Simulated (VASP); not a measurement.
# Sc2TiW9C6N6 (P1) in VASP: single point with PBE

Aim: the single point of Sc2TiW9C6N6 with PBE.

Everything below comes from runs of VASP 6.6.1. Logs are shortened: lines on timing, memory, paths and dates and some standing lists are left out, and cuts for length are marked.

### 1 The cell of the first run

The typed cell holds 24 atoms: a = 6.192 Å, b = 6.173 Å, c = 7.691 Å, α = 89.57°, β = 90.87°, γ = 120.26°.

### 2 Single point, PBE

INCAR

```
PREC = Accurate ; ENCUT = 520
EDIFF = 1E-6 ; ISMEAR = 0
SIGMA = 0.1 ; LREAL = Auto
LASPH = True ; NELM = 60
ALGO = Normal ; ISIF = 2
LWAVE = False ; LCHARG = False
GGA = PE ; ISYM = 0
NBANDS = 125
```

KPOINTS

```
regular mesh
0
Gamma
  4 4 3
```

POSCAR

```
Sc2TiW9C6N6
1.0
   -4.3476871327     -4.4093924674      0.0202776569
    0.0025455191      4.3866500777      4.3431520493
   -4.3994268111      4.4813743623     -4.4406874318
C N Sc Ti W
6 6 2 1 9
Direct
    0.1707652679      0.3455908432      0.8463701715
    0.4939018850      0.4974509174      0.4941373884
    0.1571088875      0.8311463540      0.8337790602
    0.4899054448      0.0040699612      0.5283481306
    0.9800600063      0.9756652927      0.5013800335
    0.3492951500      0.1656218741      0.1506240584
    0.6592941665      0.3299892395      0.8299657215
    0.0087329428      0.4941095008      0.4681405404
    0.3375873427      0.6679547794      0.1755756689
    0.8387262461      0.6785229726      0.1832763377
    0.6701544959      0.8398966769      0.8200538990
    0.8239452058      0.1515408297      0.1613832174
    0.5192833738      0.5262794700      0.0047945501
    0.0010346872      0.5039749053      0.0165551686
    0.4971998596      0.0126406972      0.9765661392
    0.0353251729      0.0310264298      0.9932216790
    0.8479182080      0.1807984168      0.6694116404
    0.2928633601      0.1610963300      0.6716347001
    0.6369215787      0.2987784574      0.3342918267
    0.1683449834      0.2861003273      0.3246294876
    0.8501903039      0.6306488210      0.6558422620
    0.2984857854      0.6365816680      0.6708146452
    0.6531715965      0.8653659133      0.3489122891
    0.1961656538      0.8591596424      0.3320492421
```

Potentials or basis: VASP PAW PBE potentials, release 64 (C, N, Sc_sv, Ti_sv, W_sv).

On the command line:

```
cat potpaw_PBE.64/C/POTCAR potpaw_PBE.64/N/POTCAR potpaw_PBE.64/Sc_sv/POTCAR potpaw_PBE.64/Ti_sv/POTCAR potpaw_PBE.64/W_sv/POTCAR > POTCAR
mpirun -np 1 vasp_std > vasp.out
```

OUTCAR:

```text
PREC = Accurate
   ENCUT = 520
   EDIFF = 1E-6
   ISMEAR = 0
   LREAL = Auto
   LASPH = True
   NELM = 60
   ISIF = 2
   GGA = PE
   ISYM = 0

 ion  position               nearest neighbor table
   1  0.171  0.346  0.846-  16 2.03  22 2.06  18 2.14  17 2.18  14 2.21  13 2.21
   2  0.494  0.497  0.494-  20 2.18  19 2.23  23 2.26  18 2.26  22 2.27  21 2.28
   3  0.157  0.831  0.834-  15 2.11  16 2.14  21 2.14  18 2.16  22 2.21  14 2.24
   4  0.490  0.004  0.528-  23 2.14  24 2.16  19 2.17  17 2.19  18 2.21  22 2.25
   5  0.980  0.976  0.501-  23 2.12  18 2.12  20 2.15  21 2.20  24 2.25  17 2.25
   6  0.349  0.166  0.151-  16 2.06  19 2.08  15 2.11  20 2.12  24 2.15  13 2.23
   7  0.659  0.330  0.830-  15 2.03  21 2.11  17 2.21  13 2.27  18 2.30  14 2.31
   8  0.009  0.494  0.468-  21 2.16  22 2.18  24 2.21  19 2.23  20 2.28  17 2.28
   9  0.338  0.668  0.176-  23 2.15  14 2.16  24 2.17  13 2.19  20 2.34
  10  0.839  0.679  0.183-  13 2.18  24 2.22  14 2.23  19 2.34  23 2.38  16 2.39
  11  0.670  0.840  0.820-  17 2.16  13 2.19  15 2.22  22 2.28  16 2.35  21 2.45
  12  0.824  0.152  0.161-  23 2.11  14 2.18  20 2.23  16 2.23  15 2.24  19 2.25
  13  0.519  0.526  0.005-  10 2.18   9 2.19  11 2.19   1 2.21   6 2.23   7 2.27  16 3.02  14 3.05
                            15 3.08  15 3.11  22 3.12  20 3.14  19 3.14  14 3.14  16 3.15  23 3.22
  14  0.001  0.504  0.017-   9 2.16  12 2.18   1 2.21  10 2.23   3 2.24   7 2.31  16 3.04  13 3.05
                            15 3.08  24 3.08  15 3.11  22 3.12  20 3.13  21 3.13  13 3.14  19 3.15
  15  0.497  0.013  0.977-   7 2.03   6 2.11   3 2.11  11 2.22  12 2.24  16 2.92  18 3.00  17 3.04
                            14 3.08  13 3.08  22 3.09  14 3.11  13 3.11  19 3.15  24 3.19
  16  0.035  0.031  0.993-   1 2.03   6 2.06   3 2.14  12 2.23  11 2.35  10 2.39  18 2.85  20 2.89
                            15 2.92  13 3.02  14 3.04  17 3.06  24 3.14  13 3.15  14 3.16  21 3.36
  17  0.848  0.181  0.669-  11 2.16   1 2.18   4 2.19   7 2.21   5 2.25   8 2.28  21 2.77  22 2.79
                            18 2.82  23 2.99  15 3.04  16 3.06  19 3.12  14 3.18  20 3.20  22 3.37
  18  0.293  0.161  0.672-   5 2.12   1 2.14   3 2.16   4 2.21   2 2.26   7 2.30  17 2.82  16 2.85
                            22 2.92  20 2.97  15 3.00  21 3.03  24 3.09  21 3.20  19 3.21  13 3.23
  19  0.637  0.299  0.334-   6 2.08   4 2.17   2 2.23   8 2.23  12 2.25  10 2.34  24 2.71  23 2.73
                            20 2.86  21 3.05  17 3.12  13 3.14  15 3.15  14 3.15  18 3.21  20 3.33
  20  0.168  0.286  0.325-   6 2.12   5 2.15   2 2.18  12 2.23   8 2.28   9 2.34  24 2.73  19 2.86
                            16 2.89  23 2.94  18 2.97  14 3.13  13 3.14  17 3.20  22 3.27  23 3.32
  21  0.850  0.631  0.656-   7 2.11   3 2.14   8 2.16   5 2.20   2 2.28  11 2.45  22 2.76  17 2.77
                            18 3.03  19 3.05  14 3.13  24 3.14  18 3.20  13 3.26  23 3.29  16 3.36
  22  0.298  0.637  0.671-   1 2.06   8 2.18   3 2.21   4 2.25   2 2.27  11 2.28  21 2.76  17 2.79
                            18 2.92  15 3.09  14 3.12  13 3.12  24 3.14  23 3.15  18 3.26  20 3.27
  23  0.653  0.865  0.349-  12 2.11   5 2.12   4 2.14   9 2.15   2 2.26  10 2.38  19 2.73  24 2.81
                            20 2.94  17 2.99  22 3.15  13 3.22  21 3.29  20 3.32  24 3.39  16 3.44
  24  0.196  0.859  0.332-   6 2.15   4 2.16   9 2.17   8 2.21  10 2.22   5 2.25  19 2.71  20 2.73
                            23 2.81  14 3.08  18 3.09  21 3.14  22 3.14  16 3.14  15 3.19  23 3.39

IMPORTANT INFORMATION: All symmetrisations will be switched off!
NOSYMM: (Re-)initialisation of all symmetry stuff for point group C_1.

----------------------------------------------------------------------------------------

                                     Primitive cell

  volume of cell :     253.9058

  direct lattice vectors                    reciprocal lattice vectors
    -4.347687133 -4.409392467  0.020277657    -0.153375920 -0.075209300  0.076052438
     0.002545519  4.386650078  4.343152049    -0.076760215  0.076390265  0.153137174
    -4.399426811  4.481374362 -4.440687432    -0.075774617  0.074368997 -0.075069414

  length of vectors
     6.192377291  6.172979435  7.691383316     0.186988195  0.187559583  0.130030601

  position of ions in fractional coordinates (direct lattice)
     0.170765268  0.345590843  0.846370171
     0.493901885  0.497450917  0.494137388
     0.157108888  0.831146354  0.833779060
     0.489905445  0.004069961  0.528348131
     0.980060006  0.975665293  0.501380033
     0.349295150  0.165621874  0.150624058
[... 16 lines left out ...]
     0.653171597  0.865365913  0.348912289
     0.196165654  0.859159642  0.332049242

  ion indices of the primitive-cell ions
   primitive index   ion index
                 1           1
                 2           2
                 3           3
                 4           4
                 5           5
                 6           6
[... 16 lines left out ...]
                23          23
                24          24

----------------------------------------------------------------------------------------

 KPOINTS: regular mesh

Automatic generation of k-mesh.
 Grid dimensions read from file:
 generate k-points for:    4    4    3

 Generating k-lattice:

  Cartesian coordinates                     Fractional coordinates (reciprocal lattice)
    -0.038343980 -0.018802325  0.019013110     0.250000000 -0.000000000 -0.000000000
    -0.019190054  0.019097566  0.038284293    -0.000000000  0.250000000  0.000000000
    -0.025258206  0.024789666 -0.025023138    -0.000000000  0.000000000  0.333333333

  Length of vectors
     0.046747049  0.046889896  0.043343534

  Shift w.r.t. Gamma in fractional coordinates (k-lattice)
     0.000000000  0.000000000  0.000000000

 Subroutine IBZKPT returns following result:
 ===========================================

 Found     26 irreducible k-points:

 Following reciprocal coordinates:
            Coordinates               Weight
  0.000000  0.000000  0.000000      1.000000
  0.250000 -0.000000 -0.000000      2.000000
  0.500000 -0.000000 -0.000000      1.000000
  0.000000  0.250000 -0.000000      2.000000
  0.250000  0.250000 -0.000000      2.000000
  0.500000  0.250000 -0.000000      2.000000
[... 16 lines left out ...]
  0.000000 -0.250000  0.333333      2.000000
  0.250000 -0.250000  0.333333      2.000000
 [... further k-points ...]
   k-points           NKPTS =     26   k-points in BZ     NKDIM =     26   number of bands    NBANDS=    125
   number of dos      NEDOS =    301   number of ions     NIONS =     24
   total plane-waves  NPLWV = 138240
   dimension x,y,z NGX =    48 NGY =   48 NGZ =   60
   dimension x,y,z NGXF=    96 NGYF=   96 NGZF=  120
   ions per type =               6   6   2   1   9
   NGX,Y,Z   is equivalent  to a cutoff of  12.89, 12.93, 12.97 a.u.
   NGXF,Y,Z  is equivalent  to a cutoff of  25.77, 25.85, 25.94 a.u.
 SYSTEM =  unknown system
   PREC   = accura    normal or accurate (medium, high low for compatibility)
   ISTART =      0    job   : 0-new  1-cont  2-samecut
   ICHARG =      2    charge: 1-file 2-atom 10-const
   ISPIN  =      1    spin polarized calculation?
   LNONCOLLINEAR =      F non collinear calculations
   LSORBIT =      F    spin-orbit coupling
   LASPH  =      T    aspherical Exc in radial PAW
   ENCUT  =  520.0 eV  38.22 Ry    6.18 a.u.  11.51 11.48 14.30*2*pi/ulx,y,z
   NELM   =     60;   NELMIN=  2; NELMDL= -5     # of ELM steps
   EDIFF  = 0.1E-05   stopping-criterion for ELM
   LREAL  =      T    real-space projection
   EDIFFG = 0.1E-04   stopping-criterion for IOM
   NSW    =      0    number of steps for IOM
   IBRION =     -1    ionic relax: 0-MD 1-quasi-New 2-CG
   NFREE  =      0    steps in history (QN), initial steepest desc. (CG)
   ISIF   =      2    stress and relaxation
   ISYM   =      0    0-nonsym 1-usesym 2-fastsym
   POTIM  = 0.5000    time-step for ionic-motion
   TEBEG  =    0.0;   TEEND  =   0.0 temperature during run
   PSTRESS=    0.0 pullay stress
   NELECT =     214.0000    total number of electrons
   NUPDOWN=      -1.0000    fix difference up-down
   EMIN   =  10.00;   EMAX   =-10.00  energy-range for DOS
   EFERMI =   0.00;   METHOD = LEGACY
   ISMEAR =     0;   SIGMA  =   0.10  broadening in eV -4-tet -1-fermi 0-gaus
   EFERMI_NEDOS =   21; number of points for ismear=-14 and -15
   IALGO  =     38    algorithm
   IMIX   =      4    mixing-type and parameters
     AMIX     =   0.40;   BMIX     =  1.00
     AMIX_MAG =   1.60;   BMIX_MAG =  1.00
  volume/ion in A,a.u.               =      10.58        71.39
  Fermi-wavevector in a.u.,A,eV,Ry     =   1.546400  2.922273 32.536340  2.391354
  Thomas-Fermi vector in A             =   2.651642
   LORBIT       =      0    0 simple, 1 ext, 2 COOP (PROOUT), +10 PAW based schemes
   GGA     = PE    functional components
   LHFCALC =     F    Hartree Fock is set to
   AEXX    =    0.0000 exact exchange contribution
   IVDW    =     0    specifies the selected vdW correction
   LEPSILON=     F    determine dielectric tensor
   LRPA    =     F    only Hartree local field effects (RPA)
 non-spin polarized calculation
 Gauss-broadening in eV      SIGMA  =   0.10
  energy-cutoff  :      520.00
  volume of cell :      253.91
 maximum number of plane-waves:      6873
 NGX is ok and might be reduce to    48

 number of electron     214.0000003 magnetization

 Free energy of the ion-electron system (eV)
  ---------------------------------------------------
  ext. energy  EPLUGINS =         0.00000000
  ---------------------------------------------------
  free energy    TOTEN  =      -250.51351190 eV

  energy without entropy =     -250.48631150  energy(sigma->0) =     -250.49991170

 E-fermi :  11.1999     XC(G=0): -13.3456

 val. band max:       11.1975158518   @ k =   0.5000   0.2500  -0.0000
 cond. band min:      11.2435246236   @ k =   0.0000  -0.2500   0.3333
 fundamental gap:      0.0460087718
 Fermi energy:        11.1999441831

 k-point     1 :       0.0000    0.0000    0.0000
  band No.  band energies     occupation
      1     -64.1613      2.00000
      2     -64.0848      2.00000
      3     -64.0439      2.00000
      4     -63.9622      2.00000
      5     -63.9084      2.00000
      6     -63.8967      2.00000
[... 111 lines left out ...]
    118      12.7725      0.00000
    119      12.8230      0.00000
[... 2804 lines left out ...]
    118      12.8210      0.00000
    119      12.9258      0.00000

 [... further k-points ...]

 [bands above 119 left out]

------------------------ aborting loop because EDIFF is reached ----------------------------------------

  FORCE on cell =-STRESS in cart. coord.  units (eV):
  Direction    XX          YY          ZZ          XY          YZ          ZX
  --------------------------------------------------------------------------------------
  -------------------------------------------------------------------------------------
  Total        1.7618732      1.6914506      1.7550778     -0.0751922     -0.0686951     -0.1222593
  in kB       11.1176412     10.6732657     11.0747616     -0.4744723     -0.4334746     -0.7714716
  external PRESSURE =      10.9552228 kB  Pullay stress =       0.0000000 kB

 VOLUME and BASIS-vectors are now :
 -----------------------------------------------------------------------------
  energy-cutoff  :      520.00
  volume of cell :      253.91
      direct lattice vectors                 reciprocal lattice vectors
    -4.347687133 -4.409392467  0.020277657    -0.153375920 -0.075209300  0.076052438
     0.002545519  4.386650078  4.343152049    -0.076760215  0.076390265  0.153137174
    -4.399426811  4.481374362 -4.440687432    -0.075774617  0.074368997 -0.075069414

 POSITION                                       TOTAL-FORCE (eV/Angst)
 -----------------------------------------------------------------------------------
     -4.46510      4.55592     -2.25405         0.009788     -0.012536     -0.000445
     -4.31999      2.21875     -0.02379         0.003274      0.002678      0.009082
     -4.34909      6.68967     -0.08957        -0.006640      0.000323      0.003273
     -4.45437      0.22539     -2.31862        -0.002458     -0.004370     -0.027882
     -6.46430      2.20530      2.03086        -0.004759      0.006639     -0.008500
     -2.18086     -0.13865      0.05753        -0.005157     -0.032076      0.007990
[... 16 lines left out ...]
     -4.37260      2.47957      2.22225        -0.035628     -0.043800     -0.028072
     -2.31151      4.39190      2.26091         0.022549      0.035784      0.008511
 -----------------------------------------------------------------------------------
    total drift:                               -0.010272     -0.003079      0.018109

  FREE ENERGIE OF THE ION-ELECTRON SYSTEM (eV)
  ---------------------------------------------------
  free  energy   TOTEN  =      -250.5135118977 eV

  energy  without entropy=     -250.4863114986  energy(sigma->0) =     -250.49991170
```

Run time: 83 min. Hardware: 1 thread of Intel Xeon 8259CL, shared host; peak memory 0.72 GiB.

Results:

- Free energy: -250.5135 eV
- Pressure: 1.1 GPa
- Largest force: 0.063 eV/Å
- Band gap on the k mesh: zero (bands 107 and 108 overlap by 0.23 eV)

Forces on the atoms (eV/Å):
```
C    0.010 -0.013  0.000
C    0.003  0.003  0.009
C   -0.007  0.000  0.003
C   -0.002 -0.004 -0.028
C   -0.005  0.007 -0.009
C   -0.005 -0.032  0.008
N    0.001  0.003 -0.022
N    0.019 -0.024  0.010
N   -0.004 -0.005  0.008
N    0.006  0.018 -0.001
N   -0.001 -0.013  0.000
N    0.036 -0.009 -0.003
Sc  -0.014  0.009 -0.002
Sc   0.011  0.008  0.027
Ti   0.001  0.012 -0.011
W    0.009  0.008 -0.029
W    0.020 -0.023 -0.012
W   -0.019 -0.038  0.009
W   -0.011  0.021  0.036
W    0.010  0.024  0.017
W    0.000  0.060  0.007
W   -0.046 -0.005  0.002
W   -0.036 -0.044 -0.028
W    0.023  0.036  0.009
```

Caveat: spin-orbit coupling is left out, which moves the levels of the heavy elements.

The gap in the log of VASP goes by the Fermi energy; the results here count the filled bands.